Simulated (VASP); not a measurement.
Here is a VASP 6.6.1 calculation.

INCAR

```
PREC = Accurate ; ENCUT = 520
EDIFF = 1E-7 ; ISMEAR = 0
SIGMA = 0.05 ; LREAL = F
LASPH = T ; NELM = 80
ALGO = Normal ; ISIF = 2
LWAVE = F ; LCHARG = F
GGA = PS ; IVDW = 12
NBANDS = 11
```

KPOINTS

```
Automatic mesh
0
Gamma
  15 15 15
```

Contents of POSCAR:

```
C
1.0
    1.2290461105      0.7095901028      3.2829684898
   -1.2290461105      0.7095901028      3.2829684898
    0.0000000000     -1.4191802055      3.2829684898
C
2
Direct
    0.1663329697      0.1663329697      0.1381476836
    0.8336670303      0.8336670303      0.8618523164
```

Potentials or basis: VASP PAW PBE potentials, release 64 (C).

The run is started by

```bash
$ cat potpaw_PBE.64/C/POTCAR > POTCAR
$ mpirun -np 1 vasp_std > vasp.out
```

Q: What does it give for the largest force?

A: 4.762 eV/Å.

Q: Predict the pressure.

A: 0.8 GPa.

Forces in eV/Å, atoms in the order of the input:
```
C    0.000 -3.701  2.995
C    0.000  3.701 -2.995
```

Caveat: the cell differs from its parent crystal (atoms displaced along several vibrational modes); the stress differs along the axes, from -7 to 12 GPa; the PAW data sets were made with another functional, which shifts forces and pressure a little.

The PBEsol+D3(BJ) single point behind this (2 atoms in its input) took 99 s on one MPI rank of Intel Xeon 6975P-C (Granite Rapids). The host was shared with other jobs.
